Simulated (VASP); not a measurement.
# AlNi (Pm-3m) in VASP: single point with LDA

Aim: the single point of AlNi with LDA.

Everything below comes from runs of VASP 6.6.1. Logs are shortened: lines on timing, memory, paths and dates and some standing lists are left out, and cuts for length are marked.

## 1. The cell of the first run

Symmetry: Pm-3m, No. 221, cubic system. The conventional cell has a = 2.852 Å, b = 2.852 Å, c = 2.852 Å, α = 90.00°, β = 90.00°, γ = 90.00°. Within 3.3 Å of Al (site symmetry m-3m) lie 8 Ni at 2.47 Å and 6 Al at 2.85 Å. Within 3.3 Å of Ni (site symmetry m-3m) lie 8 Al at 2.47 Å and 6 Ni at 2.85 Å.

## 2. Single point, LDA, collinear spin, ferromagnetic start

Contents of INCAR:

```
PREC = Accurate ; ENCUT = 600
EDIFF = 1E-6 ; ISMEAR = -1
SIGMA = 0.1 ; LREAL = False
LASPH = True ; NELM = 200
ALGO = Normal ; ISIF = 2
LWAVE = False ; LCHARG = False
ISPIN = 2 ; MAGMOM = 0 2
LORBIT = 11 ; LMAXMIX = 4
GGA = CA ; NBANDS = 18
GGA_COMPAT = False
```

Contents of KPOINTS:

```
regular mesh
0
Gamma
  10 10 10
```

Contents of POSCAR:

```
AlNi
1.0
    2.8518970001      0.0000000000      0.0000000000
    0.0000000000      2.8518970001      0.0000000000
    0.0000000000      0.0000000000      2.8518970001
Al Ni
1 1
Direct
    0.0000000000      0.0000000000      0.0000000000
    0.5000000000      0.5000000000      0.5000000000
```

Potentials or basis: VASP PAW LDA potentials, release 64 (Al, Ni).

Run with:

```bash
> cat potpaw_LDA.64/Al/POTCAR potpaw_LDA.64/Ni/POTCAR > POTCAR
> mpirun -np 1 vasp_std > vasp.out
```

OUTCAR:

```text
PREC = Accurate
   ENCUT = 600
   EDIFF = 1E-6
   ISMEAR = -1
   LREAL = False
   LASPH = True
   NELM = 200
   ISIF = 2
   ISPIN = 2
   LORBIT = 11
   GGA = CA

 ion  position               nearest neighbor table
   1  0.000  0.000  0.000-   2 2.47   2 2.47   2 2.47   2 2.47   2 2.47   2 2.47   2 2.47   2 2.47

   2  0.500  0.500  0.500-   1 2.47   1 2.47   1 2.47   1 2.47   1 2.47   1 2.47   1 2.47   1 2.47

  LATTYP: Found a simple cubic cell.
 ALAT       =     2.8518970001

  Lattice vectors:

 A1 = (   2.8518970001,   0.0000000000,   0.0000000000)
 A2 = (   0.0000000000,   2.8518970001,   0.0000000000)
 A3 = (   0.0000000000,   0.0000000000,   2.8518970001)

Analysis of symmetry for initial positions (statically):
=====================================================================
 Subroutine PRICEL returns:
 Original cell was already a primitive cell.

 Routine SETGRP: Setting up the symmetry group for a
 simple cubic supercell.

 Subroutine GETGRP returns: Found 48 space group operations
 (whereof 48 operations were pure point group operations)
 out of a pool of 48 trial point group operations.

The static configuration has the point symmetry O_h .

Analysis of symmetry for dynamics (positions and initial velocities):
=====================================================================
 Subroutine PRICEL returns:
 Original cell was already a primitive cell.

 Routine SETGRP: Setting up the symmetry group for a
 simple cubic supercell.

 Subroutine GETGRP returns: Found 48 space group operations
 (whereof 48 operations were pure point group operations)
 out of a pool of 48 trial point group operations.

The dynamic configuration has the point symmetry O_h .

Analysis of structural, dynamic, and magnetic symmetry:
=====================================================================
 Subroutine PRICEL returns:
 Original cell was already a primitive cell.

 Routine SETGRP: Setting up the symmetry group for a
 simple cubic supercell.

 Subroutine GETGRP returns: Found 48 space group operations
 (whereof 48 operations were pure point group operations)
 out of a pool of 48 trial point group operations.

The overall configuration has the point symmetry O_h .

 Subroutine INISYM returns: Found 48 space group operations
 (whereof 48 operations are pure point group operations),
 and found     1 'primitive' translations

----------------------------------------------------------------------------------------

                                     Primitive cell

  volume of cell :      23.1954

  direct lattice vectors                    reciprocal lattice vectors
     2.851897000  0.000000000  0.000000000     0.350643800  0.000000000  0.000000000
     0.000000000  2.851897000  0.000000000     0.000000000  0.350643800  0.000000000
     0.000000000  0.000000000  2.851897000     0.000000000  0.000000000  0.350643800

  length of vectors
     2.851897000  2.851897000  2.851897000     0.350643800  0.350643800  0.350643800

  position of ions in fractional coordinates (direct lattice)
     0.000000000  0.000000000  0.000000000
     0.500000000  0.500000000  0.500000000

  ion indices of the primitive-cell ions
   primitive index   ion index
                 1           1
                 2           2

----------------------------------------------------------------------------------------

 KPOINTS: regular mesh

Automatic generation of k-mesh.
 Grid dimensions read from file:
 generate k-points for:   10   10   10

 Generating k-lattice:

  Cartesian coordinates                     Fractional coordinates (reciprocal lattice)
     0.035064380  0.000000000  0.000000000     0.100000000  0.000000000  0.000000000
     0.000000000  0.035064380  0.000000000     0.000000000  0.100000000  0.000000000
     0.000000000  0.000000000  0.035064380     0.000000000  0.000000000  0.100000000

  Length of vectors
     0.035064380  0.035064380  0.035064380

  Shift w.r.t. Gamma in fractional coordinates (k-lattice)
     0.000000000  0.000000000  0.000000000

 Subroutine IBZKPT returns following result:
 ===========================================

 Found     56 irreducible k-points:

 Following reciprocal coordinates:
            Coordinates               Weight
  0.000000  0.000000  0.000000      1.000000
  0.100000  0.000000  0.000000      6.000000
  0.200000  0.000000  0.000000      6.000000
  0.300000  0.000000  0.000000      6.000000
  0.400000  0.000000  0.000000      6.000000
  0.500000  0.000000  0.000000      3.000000
[... 16 lines left out ...]
  0.200000  0.100000  0.100000     24.000000
  0.300000  0.100000  0.100000     24.000000
 [... further k-points ...]
   k-points           NKPTS =     56   k-points in BZ     NKDIM =     56   number of bands    NBANDS=     18
   number of dos      NEDOS =    301   number of ions     NIONS =      2
   total plane-waves  NPLWV =  13824
   dimension x,y,z NGX =    24 NGY =   24 NGZ =   24
   dimension x,y,z NGXF=    48 NGYF=   48 NGZF=   48
   ions per type =               1   1
   NGX,Y,Z   is equivalent  to a cutoff of  13.99, 13.99, 13.99 a.u.
   NGXF,Y,Z  is equivalent  to a cutoff of  27.98, 27.98, 27.98 a.u.
 SYSTEM =  unknown system
   PREC   = accura    normal or accurate (medium, high low for compatibility)
   ISTART =      0    job   : 0-new  1-cont  2-samecut
   ICHARG =      2    charge: 1-file 2-atom 10-const
   ISPIN  =      2    spin polarized calculation?
   LNONCOLLINEAR =      F non collinear calculations
   LSORBIT =      F    spin-orbit coupling
   LASPH  =      T    aspherical Exc in radial PAW
   ENCUT  =  600.0 eV  44.10 Ry    6.64 a.u.   5.70  5.70  5.70*2*pi/ulx,y,z
   NELM   =    200;   NELMIN=  2; NELMDL= -5     # of ELM steps
   EDIFF  = 0.1E-05   stopping-criterion for ELM
   LREAL  =      F    real-space projection
   EDIFFG = 0.1E-04   stopping-criterion for IOM
   NSW    =      0    number of steps for IOM
   IBRION =     -1    ionic relax: 0-MD 1-quasi-New 2-CG
   NFREE  =      0    steps in history (QN), initial steepest desc. (CG)
   ISIF   =      2    stress and relaxation
   ISYM   =      2    0-nonsym 1-usesym 2-fastsym
   POTIM  = 0.5000    time-step for ionic-motion
   TEBEG  =    0.0;   TEEND  =   0.0 temperature during run
   PSTRESS=    0.0 pullay stress
   NELECT =      13.0000    total number of electrons
   NUPDOWN=      -1.0000    fix difference up-down
   EMIN   =  10.00;   EMAX   =-10.00  energy-range for DOS
   EFERMI =   0.00;   METHOD = LEGACY
   ISMEAR =    -1;   SIGMA  =   0.10  broadening in eV -4-tet -1-fermi 0-gaus
   EFERMI_NEDOS =   21; number of points for ismear=-14 and -15
   IALGO  =     38    algorithm
   IMIX   =      4    mixing-type and parameters
     AMIX     =   0.40;   BMIX     =  1.00
     AMIX_MAG =   1.60;   BMIX_MAG =  1.00
  volume/ion in A,a.u.               =      11.60        78.27
  Fermi-wavevector in a.u.,A,eV,Ry     =   1.349757  2.550670 24.787676  1.821843
  Thomas-Fermi vector in A             =   2.477317
   LORBIT       =     11    0 simple, 1 ext, 2 COOP (PROOUT), +10 PAW based schemes
   GGA     = CA    functional components
   LHFCALC =     F    Hartree Fock is set to
   AEXX    =    0.0000 exact exchange contribution
   IVDW    =     0    specifies the selected vdW correction
   LEPSILON=     F    determine dielectric tensor
   LRPA    =     F    only Hartree local field effects (RPA)
 spin polarized calculation
  energy-cutoff  :      600.00
  volume of cell :       23.20
 maximum number of plane-waves:       804
 NGX is ok and might be reduce to    24

 number of electron      13.0000005 magnetization      -0.0007656

 number of electron      13.0000005 magnetization       0.0003214

 Free energy of the ion-electron system (eV)
  ---------------------------------------------------
  ext. energy  EPLUGINS =         0.00000000
  ---------------------------------------------------
  free energy    TOTEN  =       -12.20773679 eV

  energy without entropy =      -12.18462256  energy(sigma->0) =      -12.19617967

 E-fermi :  10.1744     XC(G=0): -12.4494

 val. band max:       10.1535224004   @ k =   0.4000   0.4000   0.2000
 cond. band min:      10.2530338730   @ k =   0.4000   0.3000   0.2000
 fundamental gap:      0.0995114727
 Fermi energy:        10.1744020004

 spin component 1

 k-point     1 :       0.0000    0.0000    0.0000
  band No.  band energies     occupation
      1      -1.1488      1.00000
      2       6.7638      1.00000
      3       6.7638      1.00000
      4       8.5300      1.00000
      5       8.5300      1.00000
      6       8.5300      1.00000
[... 10 lines left out ...]
     17      33.9384      0.00000
     18      33.9384      0.00000
[... 463 lines left out ...]
 k-point    24 :       0.3000    0.1000    0.1000
  band No.  band energies     occupation
      1       0.8581      1.00000
      2       6.1902      1.00000
      3       7.0997      1.00000
      4       7.9138      1.00000
      5       7.9986      1.00000
      6       8.4402      1.00000
[... 10 lines left out ...]
     17      31.5303      0.00000
     18      35.8695      0.00000

 [... further k-points ...]

 spin component 2

 k-point     1 :       0.0000    0.0000    0.0000
  band No.  band energies     occupation
      1      -1.1489      1.00000
      2       6.7639      1.00000
      3       6.7639      1.00000
      4       8.5301      1.00000
      5       8.5301      1.00000
      6       8.5301      1.00000
[... 10 lines left out ...]
     17      33.9384      0.00000
     18      33.9384      0.00000
[... 463 lines left out ...]
 k-point    24 :       0.3000    0.1000    0.1000
  band No.  band energies     occupation
      1       0.8581      1.00000
      2       6.1902      1.00000
      3       7.0998      1.00000
      4       7.9139      1.00000
      5       7.9986      1.00000
      6       8.4403      1.00000
[... 10 lines left out ...]
     17      31.5303      0.00000
     18      35.8695      0.00000

 [... further k-points ...]

------------------------ aborting loop because EDIFF is reached ----------------------------------------

  FORCE on cell =-STRESS in cart. coord.  units (eV):
  Direction    XX          YY          ZZ          XY          YZ          ZX
  --------------------------------------------------------------------------------------
  -------------------------------------------------------------------------------------
  Total       -0.4997417     -0.4997417     -0.4997417      0.0000000     -0.0000000      0.0000000
  in kB      -34.5187209    -34.5187209    -34.5187209      0.0000000     -0.0000000      0.0000000
  external PRESSURE =     -34.5187209 kB  Pullay stress =       0.0000000 kB

 VOLUME and BASIS-vectors are now :
 -----------------------------------------------------------------------------
  energy-cutoff  :      600.00
  volume of cell :       23.20
      direct lattice vectors                 reciprocal lattice vectors
     2.851897000  0.000000000  0.000000000     0.350643800  0.000000000  0.000000000
     0.000000000  2.851897000  0.000000000     0.000000000  0.350643800  0.000000000
     0.000000000  0.000000000  2.851897000     0.000000000  0.000000000  0.350643800

 POSITION                                       TOTAL-FORCE (eV/Angst)
 -----------------------------------------------------------------------------------
      0.00000      0.00000      0.00000         0.000000      0.000000      0.000000
      1.42595      1.42595      1.42595         0.000000      0.000000      0.000000
 -----------------------------------------------------------------------------------
    total drift:                                0.000000      0.000000     -0.000000

  FREE ENERGIE OF THE ION-ELECTRON SYSTEM (eV)
  ---------------------------------------------------
  free  energy   TOTEN  =       -12.2077367874 eV

  energy  without entropy=      -12.1846225586  energy(sigma->0) =      -12.19617967

 total charge

# of ion       s       p       d       tot
------------------------------------------
    1        0.392   0.431   0.000   0.823
    2        0.493   0.543   8.509   9.546
--------------------------------------------------
tot          0.885   0.975   8.509  10.369

 magnetization (x)

# of ion       s       p       d       tot
------------------------------------------
    1       -0.000  -0.000   0.000  -0.000
    2       -0.000  -0.000   0.000   0.000
--------------------------------------------------
tot         -0.000  -0.000   0.000   0.000
```

Wall time 30 s (1 thread of Intel Xeon 8481C, shared host); peak memory 0.17 GiB.

Results:

- Free energy: -12.2077 eV
- Pressure: -3.5 GPa
- Net moment: 0.00 μB per cell
- Valence electrons inside the program's atomic spheres: Al 0.82; Ni 9.55

Levels at points of the mesh, in eV from the Fermi level:
Spin up:
```
           k point  band 2  band 3  band 4  band 5  band 6  band 7  band 8  band 9  band 10  band 11
(0.00, 0.00, 0.00)   -3.41   -3.41   -1.64   -1.64   -1.64    5.58    5.58    5.58     8.30     8.30
(0.50, 0.00, 0.00)   -6.93   -2.92   -2.38   -2.38   -1.55   -0.70    8.39   10.12    10.12    11.11
(0.50, 0.50, 0.00)   -3.54   -2.93   -2.93   -2.20   -2.20   -1.09    1.50    2.61    12.46    15.37
(0.50, 0.50, 0.50)   -4.27   -4.27   -1.06   -1.06    1.99    1.99    1.99    3.85     4.61     4.61
```
Spin down:
```csv
k point,band 4,band 5,band 6,band 7,band 8,band 9
"(0.00, 0.00, 0.00)",-1.64,-1.64,-1.64,5.58,5.58,5.58
"(0.50, 0.00, 0.00)",-2.38,-2.38,-1.55,-0.70,8.39,10.12
"(0.50, 0.50, 0.00)",-2.93,-2.20,-2.20,-1.09,1.50,2.61
"(0.50, 0.50, 0.50)",-1.06,-1.06,1.99,1.99,1.99,3.85
```

Caveat: the cell stands under tension; the moments typed at the start vanished in this run.
